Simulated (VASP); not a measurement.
# BiS in VASP: further runs

Runs on BiS. Level: r2SCAN. Tasks: relaxation of shape and atoms at fixed volume, single point.

All numbers are computed with VASP 6.6.1; they aren't measurements. Logs are shortened: lines on timing, memory, paths and dates and some standing lists are left out, and cuts for length are marked.

## Step 1: The cell of the first run

It takes space group P-6m2 (No. 187, hexagonal). The conventional cell has a = 3.814 Å, b = 3.814 Å, c = 4.150 Å, α = 90.00°, β = 90.00°, γ = 120.00°. Bi (site symmetry -6m2) has 6 S at 3.03 Å and 8 Bi at 3.81 to 4.15 Å within 4.2 Å. Within 4.2 Å of S (site symmetry -6m2) lie 6 Bi at 3.03 Å and 8 S at 3.81 to 4.15 Å.

## Step 2: Relaxation of shape and atoms at fixed volume, r2SCAN (26.14 Å³/atom)

Contents of POSCAR:

```
BiS
1.0
    3.8143726200      0.0000000000      0.0000000000
   -1.9071863100      3.3033435885      0.0000000000
    0.0000000000      0.0000000000      4.1495648485
Bi S
1 1
Direct
    0.0000000000      0.0000000000      0.0000000000
    0.6666666667      0.3333333333      0.5000000000
```

Contents of INCAR.step1:

```
PREC = Accurate ; ENCUT = 600
ISMEAR = 0 ; SIGMA = 0.05
LREAL = False ; LASPH = True
NELM = 60 ; GGA = PE
ALGO = Normal ; EDIFF = 1E-4
LWAVE = True ; LCHARG = False
```

Contents of INCAR.step2:

```
PREC = Accurate ; ENCUT = 600
EDIFF = 1E-6 ; ISMEAR = 0
SIGMA = 0.05 ; LREAL = False
LASPH = True ; NELM = 60
ALGO = Normal ; ISIF = 4
LWAVE = False ; LCHARG = False
METAGGA = R2SCAN ; LMIXTAU = True
IBRION = 2 ; NSW = 60
EDIFFG = -0.01 ; ISTART = 1
```

Contents of KPOINTS:

```
regular mesh
0
Gamma
  10 10 8
```

Potentials or basis: VASP PAW PBE potentials, release 64 (Bi_d, S).

Started as:

```bash
cat potpaw_PBE.64/Bi_d/POTCAR potpaw_PBE.64/S/POTCAR > POTCAR
cp INCAR.step1 INCAR
mpirun -np 1 vasp_std > vasp.out
cp INCAR.step2 INCAR
mpirun -np 1 vasp_std > vasp.out
```

OUTCAR:

```text
PREC = Accurate
   ENCUT = 600
   EDIFF = 1E-6
   ISMEAR = 0
   LREAL = False
   LASPH = True
   NELM = 60
   ISIF = 4
   METAGGA = R2SCAN
   IBRION = 2
   NSW = 60
   EDIFFG = -0.01
   ISTART = 1

 ion  position               nearest neighbor table
   1  0.000  0.000  0.000-   2 3.03   2 3.03   2 3.03   2 3.03   2 3.03   2 3.03
   2  0.667  0.333  0.500-   1 3.03   1 3.03   1 3.03   1 3.03   1 3.03   1 3.03

  LATTYP: Found a hexagonal cell.
 ALAT       =     3.8143726200
 C/A-ratio  =     1.0878761101

  Lattice vectors:

 A1 = (   3.8143726200,   0.0000000000,   0.0000000000)
 A2 = (  -1.9071863100,   3.3033435885,   0.0000000000)
 A3 = (   0.0000000000,   0.0000000000,   4.1495648485)

Analysis of symmetry for initial positions (statically):
=====================================================================
 Subroutine PRICEL returns:
 Original cell was already a primitive cell.

 Routine SETGRP: Setting up the symmetry group for a
 hexagonal supercell.

 Subroutine GETGRP returns: Found 12 space group operations
 (whereof 12 operations were pure point group operations)
 out of a pool of 24 trial point group operations.

The static configuration has the point symmetry D_3h.

Analysis of symmetry for dynamics (positions and initial velocities):
=====================================================================
 Subroutine PRICEL returns:
 Original cell was already a primitive cell.

 Routine SETGRP: Setting up the symmetry group for a
 hexagonal supercell.

 Subroutine GETGRP returns: Found 12 space group operations
 (whereof 12 operations were pure point group operations)
 out of a pool of 24 trial point group operations.

The dynamic configuration has the point symmetry D_3h.

 Subroutine INISYM returns: Found 12 space group operations
 (whereof 12 operations are pure point group operations),
 and found     1 'primitive' translations

----------------------------------------------------------------------------------------

                                     Primitive cell

  volume of cell :      52.2853

  direct lattice vectors                    reciprocal lattice vectors
     3.814372620  0.000000000  0.000000000     0.262166311  0.151361790  0.000000000
    -1.907186310  3.303343589  0.000000000     0.000000000  0.302723581  0.000000000
     0.000000000  0.000000000  4.149564848     0.000000000  0.000000000  0.240989125

  length of vectors
     3.814372620  3.814372620  4.149564848     0.302723581  0.302723581  0.240989125

  position of ions in fractional coordinates (direct lattice)
     0.000000000  0.000000000  0.000000000
     0.666666667  0.333333333  0.500000000

  ion indices of the primitive-cell ions
   primitive index   ion index
                 1           1
                 2           2

----------------------------------------------------------------------------------------

 KPOINTS: regular mesh

Automatic generation of k-mesh.
 Grid dimensions read from file:
 generate k-points for:   10   10    8

 Generating k-lattice:

  Cartesian coordinates                     Fractional coordinates (reciprocal lattice)
     0.026216631  0.015136179  0.000000000     0.100000000 -0.000000000  0.000000000
     0.000000000  0.030272358  0.000000000     0.000000000  0.100000000  0.000000000
     0.000000000  0.000000000  0.030123641     0.000000000  0.000000000  0.125000000

  Length of vectors
     0.030272358  0.030272358  0.030123641

  Shift w.r.t. Gamma in fractional coordinates (k-lattice)
     0.000000000  0.000000000  0.000000000

 Subroutine IBZKPT returns following result:
 ===========================================

 Found     70 irreducible k-points:

 Following reciprocal coordinates:
            Coordinates               Weight
  0.000000  0.000000  0.000000      1.000000
  0.100000  0.000000  0.000000      6.000000
  0.200000  0.000000  0.000000      6.000000
  0.300000  0.000000  0.000000      6.000000
  0.400000  0.000000  0.000000      6.000000
  0.500000 -0.000000  0.000000      3.000000
[... 16 lines left out ...]
  0.300000  0.100000  0.125000     24.000000
  0.400000  0.100000  0.125000     24.000000
 [... further k-points ...]
   k-points           NKPTS =     70   k-points in BZ     NKDIM =     70   number of bands    NBANDS=     14
   number of dos      NEDOS =    301   number of ions     NIONS =      2
   total plane-waves  NPLWV =  32400
   dimension x,y,z NGX =    30 NGY =   30 NGZ =   36
   dimension x,y,z NGXF=    60 NGYF=   60 NGZF=   72
   ions per type =               1   1
   NGX,Y,Z   is equivalent  to a cutoff of  13.08, 13.08, 14.42 a.u.
   NGXF,Y,Z  is equivalent  to a cutoff of  26.15, 26.15, 28.85 a.u.
 SYSTEM =  unknown system
   PREC   = accura    normal or accurate (medium, high low for compatibility)
   ISTART =      1    job   : 0-new  1-cont  2-samecut
   ICHARG =      0    charge: 1-file 2-atom 10-const
   ISPIN  =      1    spin polarized calculation?
   LNONCOLLINEAR =      F non collinear calculations
   LSORBIT =      F    spin-orbit coupling
   LASPH  =      T    aspherical Exc in radial PAW
   ENCUT  =  600.0 eV  44.10 Ry    6.64 a.u.   7.62  7.62  8.29*2*pi/ulx,y,z
   NELM   =     60;   NELMIN=  2; NELMDL=  0     # of ELM steps
   EDIFF  = 0.1E-05   stopping-criterion for ELM
   LREAL  =      F    real-space projection
   EDIFFG = -.1E-01   stopping-criterion for IOM
   NSW    =     60    number of steps for IOM
   IBRION =      2    ionic relax: 0-MD 1-quasi-New 2-CG
   NFREE  =      1    steps in history (QN), initial steepest desc. (CG)
   ISIF   =      4    stress and relaxation
   ISYM   =      2    0-nonsym 1-usesym 2-fastsym
   POTIM  = 0.5000    time-step for ionic-motion
   TEBEG  =    0.0;   TEEND  =   0.0 temperature during run
   PSTRESS=    0.0 pullay stress
   NELECT =      21.0000    total number of electrons
   NUPDOWN=      -1.0000    fix difference up-down
   EMIN   =  10.00;   EMAX   =-10.00  energy-range for DOS
   EFERMI =   0.00;   METHOD = LEGACY
   ISMEAR =     0;   SIGMA  =   0.05  broadening in eV -4-tet -1-fermi 0-gaus
   EFERMI_NEDOS =   21; number of points for ismear=-14 and -15
   IALGO  =     38    algorithm
   IMIX   =      4    mixing-type and parameters
     AMIX     =   0.40;   BMIX     =  1.00
     AMIX_MAG =   1.60;   BMIX_MAG =  1.00
  volume/ion in A,a.u.               =      26.14       176.42
  Fermi-wavevector in a.u.,A,eV,Ry     =   1.207874  2.282550 19.850334  1.458958
  Thomas-Fermi vector in A             =   2.343498
   LORBIT       =      0    0 simple, 1 ext, 2 COOP (PROOUT), +10 PAW based schemes
   METAGGA = R2SCAN    functional components
   LHFCALC =     F    Hartree Fock is set to
   AEXX    =    0.0000 exact exchange contribution
   IVDW    =     0    specifies the selected vdW correction
   LEPSILON=     F    determine dielectric tensor
   LRPA    =     F    only Hartree local field effects (RPA)
 conjugate gradient relaxation of ions
 non-spin polarized calculation
 Gauss-broadening in eV      SIGMA  =   0.05
  energy-cutoff  :      600.00
  volume of cell :       52.29
 maximum number of plane-waves:      1775
   NGX = 15   NGY = 15   NGZ = 17

--------------------------------------- Ionic step        1  -------------------------------------------

 number of electron      20.9999997 magnetization

 Free energy of the ion-electron system (eV)
  ---------------------------------------------------
  ext. energy  EPLUGINS =         0.00000000
  ---------------------------------------------------
  free energy    TOTEN  =       -66.60946770 eV

  energy without entropy =      -66.60779351  energy(sigma->0) =      -66.60863061

------------------------ aborting loop because EDIFF is reached ----------------------------------------

  FORCE on cell =-STRESS in cart. coord.  units (eV):
  Direction    XX          YY          ZZ          XY          YZ          ZX
  --------------------------------------------------------------------------------------
  -------------------------------------------------------------------------------------
  Total       -1.2112472     -1.2112472     -1.4673012      0.0000000     -0.0000000      0.0000000
  in kB      -37.1162366    -37.1162366    -44.9624969      0.0000000     -0.0000000      0.0000000
  external PRESSURE =     -39.7316567 kB  Pullay stress =       0.0000000 kB

 VOLUME and BASIS-vectors are now :
 -----------------------------------------------------------------------------
  energy-cutoff  :      600.00
  volume of cell :       52.29
      direct lattice vectors                 reciprocal lattice vectors
     3.814372620  0.000000000  0.000000000     0.262166311  0.151361790  0.000000000
    -1.907186310  3.303343589  0.000000000     0.000000000  0.302723581  0.000000000
     0.000000000  0.000000000  4.149564848     0.000000000  0.000000000  0.240989125
[... 37 lines left out ...]
 POSITION                                       TOTAL-FORCE (eV/Angst)
 -----------------------------------------------------------------------------------
     -1.91112      3.31016     -0.00000        -0.000000      0.000000      0.000000
      1.91112      1.10339      2.06625         0.000000     -0.000000     -0.000000
 -----------------------------------------------------------------------------------
    total drift:                               -0.000000      0.000000      0.000000

  FREE ENERGIE OF THE ION-ELECTRON SYSTEM (eV)
  ---------------------------------------------------
  free  energy   TOTEN  =       -66.6101009717 eV

  energy  without entropy=      -66.6083465472  energy(sigma->0) =      -66.60922376

--------------------------------------- Ionic step        3  -------------------------------------------

 number of electron      20.9999998 magnetization

 Free energy of the ion-electron system (eV)
  ---------------------------------------------------
  ext. energy  EPLUGINS =         0.00000000
  ---------------------------------------------------
  free energy    TOTEN  =       -66.61012736 eV

  energy without entropy =      -66.60834762  energy(sigma->0) =      -66.60923749

 E-fermi :   6.5655     XC(G=0): -10.5489

 val. band max:        6.5637721334   @ k =   0.2000   0.2000   0.1250
 cond. band min:       6.5960138231   @ k =   0.3000   0.1000   0.2500
 fundamental gap:      0.0322416896
 Fermi energy:         6.5655390754

 k-point     1 :       0.0000    0.0000    0.0000
  band No.  band energies     occupation
      1     -17.7310      2.00000
      2     -17.6556      2.00000
      3     -17.6556      2.00000
      4     -17.6552      2.00000
      5     -17.6552      2.00000
      6      -8.6700      2.00000
      7      -2.8783      2.00000
      8       2.0281      2.00000
      9       4.4665      2.00000
     10       4.4665      2.00000
     11       9.2280      0.00000
     12       9.2281      0.00000
     13      11.1815      0.00000
     14      11.2786      0.00000

 k-point     2 :       0.1000    0.0000    0.0000
  band No.  band energies     occupation
      1     -17.7280      2.00000
      2     -17.6580      2.00000
      3     -17.6562      2.00000
      4     -17.6558      2.00000
      5     -17.6498      2.00000
      6      -8.5635      2.00000
      7      -2.9655      2.00000
      8       2.1416      2.00000
      9       4.2374      2.00000
     10       4.3110      2.00000
[... 362 lines left out ...]
 k-point    24 :       0.4000    0.1000    0.1250
  band No.  band energies     occupation
      1     -17.7039      2.00000
      2     -17.6857      2.00000
      3     -17.6650      2.00000
      4     -17.6484      2.00000
      5     -17.5987      2.00000
      6      -6.9298      2.00000
      7      -4.4928      2.00000
      8       2.0211      2.00000
      9       3.0496      2.00000
     10       4.2586      2.00000
     11       5.7538      2.00000
     12       8.5502      0.00000
     13       9.0906      0.00000
     14      11.9869      0.00000

 [... further k-points ...]

------------------------ aborting loop because EDIFF is reached ----------------------------------------

  FORCE on cell =-STRESS in cart. coord.  units (eV):
  Direction    XX          YY          ZZ          XY          YZ          ZX
  --------------------------------------------------------------------------------------
  -------------------------------------------------------------------------------------
  Total       -1.2507560     -1.2507560     -1.2562517     -0.0000000      0.0000000      0.0000000
  in kB      -38.3269046    -38.3269046    -38.4953095     -0.0000000      0.0000000      0.0000000
  external PRESSURE =     -38.3830396 kB  Pullay stress =       0.0000000 kB

 VOLUME and BASIS-vectors are now :
 -----------------------------------------------------------------------------
  energy-cutoff  :      600.00
  volume of cell :       52.29
      direct lattice vectors                 reciprocal lattice vectors
     3.824021138  0.000000000  0.000000000     0.261504831  0.150979884  0.000000000
    -1.912010569  3.311699451 -0.000000000     0.000000000  0.301959769  0.000000000
     0.000000000 -0.000000000  4.128651448     0.000000000  0.000000000  0.242209838

 POSITION                                       TOTAL-FORCE (eV/Angst)
 -----------------------------------------------------------------------------------
      0.00000     -0.00000      4.12865         0.000000     -0.000000      0.000000
      1.91201      1.10390      2.06433        -0.000000      0.000000      0.000000
 -----------------------------------------------------------------------------------
    total drift:                               -0.000000      0.000000      0.000000

  FREE ENERGIE OF THE ION-ELECTRON SYSTEM (eV)
  ---------------------------------------------------
  free  energy   TOTEN  =       -66.6101273644 eV

  energy  without entropy=      -66.6083476207  energy(sigma->0) =      -66.60923749

 reached required accuracy - stopping structural energy minimisation
```

Wall time 12 min (1 thread of Oxide Virtual Turin-like, shared host); peak memory 0.2 GiB.

What came out:

```yaml
Free_energy: -66.6101 eV
Energy_gained_by_relaxing: 0.3 meV/atom
Ionic_steps: 3
Pressure_after_relaxing: -3.8 GPa
Band_gap_on_the_k_mesh: zero (an odd number of electrons rules out a gap without spin polarisation)
```

The path:
```
step  energy change (eV)  largest force (eV/Å)  pressure (GPa)  volume (Å³)
   1              0.0000                0.0000           -3.97        52.29
   2             -0.0006                0.0000           -3.86        52.29
   3             -0.0007                0.0000           -3.84        52.29
```

Final structure:
```cif
data_structure
_symmetry_space_group_name_H-M 'P 1'
_symmetry_Int_Tables_number 1
_cell_length_a 3.8240
_cell_length_b 3.8240
_cell_length_c 4.1287
_cell_angle_alpha 90.000
_cell_angle_beta 90.000
_cell_angle_gamma 120.000
_cell_volume 52.29
loop_
_atom_site_label
_atom_site_type_symbol
_atom_site_fract_x
_atom_site_fract_y
_atom_site_fract_z
_atom_site_occupancy
Bi1 Bi 0.00000 0.00000 0.00000 1
S1 S 0.66667 0.33333 0.50000 1
```

Levels at points of the mesh, in eV from the Fermi level:
```csv
k point,band 6,band 7,band 8,band 9,band 10,band 11,band 12,band 13,band 14
"(0.00, 0.00, 0.00)",-15.24,-9.44,-4.54,-2.10,-2.10,2.66,2.66,4.62,4.71
"(0.50, 0.00, 0.00)",-13.55,-11.15,-3.65,-3.35,-2.87,-0.56,1.07,3.42,4.47
"(0.00, 0.00, 0.50)",-13.75,-12.61,-1.61,-1.61,-1.00,0.40,2.46,2.46,8.37
"(0.50, 0.00, 0.50)",-12.92,-10.95,-5.73,-5.44,-2.16,0.52,1.20,2.31,8.26
```

Caveat: the PAW data sets were made with another functional, which shifts forces and pressure a little; spin-orbit coupling is left out, which moves the levels of the heavy elements; an odd number of electrons without spin polarisation forces a metal; a magnetic or distorted state may lie lower.

## Step 3: Single point, r2SCAN (atoms moved at random and the cell strained at random)

Contents of POSCAR:

```
BiS
1.0
    3.7206047501      0.0377241263     -0.0554714897
   -1.8276323233      3.2095239916      0.0359984997
   -0.0610127610      0.0104940972      4.1363417548
Bi S
1 1
Direct
    0.0045461859      0.0036509258      0.0048881900
    0.6621204808      0.3296824075      0.4951118100
```

Contents of INCAR.step1:

```
SYSTEM = BiS
ALGO = Normal
EDIFF = 1E-4
ENCUT = 520
GGA = PE
ISMEAR = 0
LASPH = .TRUE.
LCHARG = .FALSE.
LREAL = .FALSE.
LWAVE = .TRUE.
NBANDS = 18
NELM = 100
PREC = Accurate
SIGMA = 0.05
```

Contents of INCAR.step2:

```
SYSTEM = BiS
ALGO = Normal
EDIFF = 1E-6
ENCUT = 520
ISIF = 2
ISMEAR = 0
ISTART = 1
LASPH = .TRUE.
LCHARG = .FALSE.
LMIXTAU = .TRUE.
LREAL = .FALSE.
LWAVE = .FALSE.
METAGGA = R2SCAN
NBANDS = 18
NELM = 100
PREC = Accurate
SIGMA = 0.05
```

Contents of KPOINTS:

```
k-points
0
G
  10 10 8
  0 0 0
```

Potentials or basis: VASP PAW PBE potentials, release 64 (Bi_d, S).

Started as:

```bash
cat potpaw_PBE.64/Bi_d/POTCAR potpaw_PBE.64/S/POTCAR > POTCAR
cp INCAR.step1 INCAR
mpirun -np 1 vasp_std > vasp.out
cp INCAR.step2 INCAR
mpirun -np 1 vasp_std > vasp.out
```

Wall time 29 min (1 thread of Oxide Virtual Turin-like, shared host); peak memory 0.39 GiB.

The run converged. Its results:

```
Free energy            : -66.6464 eV
Pressure               : -1.2 GPa
Largest force          : 0.052 eV/Å
Band gap on the k mesh : zero (an odd number of electrons rules out a gap without spin polarisation)
```

Forces on the atoms (eV/Å):
```
Bi   0.051  0.006  0.010
S   -0.051 -0.006 -0.010
```

Stress tensor (GPa, compression positive):
```
-0.59 -0.21  0.33
-0.21 -0.94  0.13
 0.33  0.13 -2.13
```

Levels at points of the mesh, in eV from the Fermi level:
| k point | band 8 | band 9 | band 10 | band 11 | band 12 | band 13 |
| --- | --- | --- | --- | --- | --- | --- |
| (0.00, 0.00, 0.00) | -4.85 | -2.01 | -1.83 | 2.99 | 3.16 | 4.64 |
| (0.50, 0.00, 0.00) | -3.62 | -3.20 | -2.98 | -0.71 | 0.99 | 3.79 |
| (0.00, 0.50, 0.00) | -3.79 | -3.35 | -2.98 | -0.65 | 1.15 | 3.71 |
| (0.50, 0.50, 0.00) | -3.79 | -3.40 | -2.94 | -0.67 | 1.08 | 3.56 |
| (0.00, 0.00, 0.50) | -1.53 | -1.41 | -0.75 | 0.78 | 2.80 | 3.02 |
| (0.50, 0.00, 0.50) | -6.02 | -5.65 | -2.00 | 0.86 | 1.46 | 2.75 |
| (0.00, 0.50, 0.50) | -5.92 | -5.55 | -2.09 | 0.68 | 1.27 | 2.54 |
| (0.50, 0.50, 0.50) | -5.95 | -5.58 | -2.18 | 0.52 | 1.20 | 2.45 |

Caveat: the cell differs from its parent crystal (atoms moved at random and the cell strained at random); the PAW data sets were made with another functional, which shifts forces and pressure a little; spin-orbit coupling is left out, which moves the levels of the heavy elements; an odd number of electrons without spin polarisation forces a metal; a magnetic or distorted state may lie lower.

The gap in the log of VASP goes by the Fermi energy; the results here count the filled bands.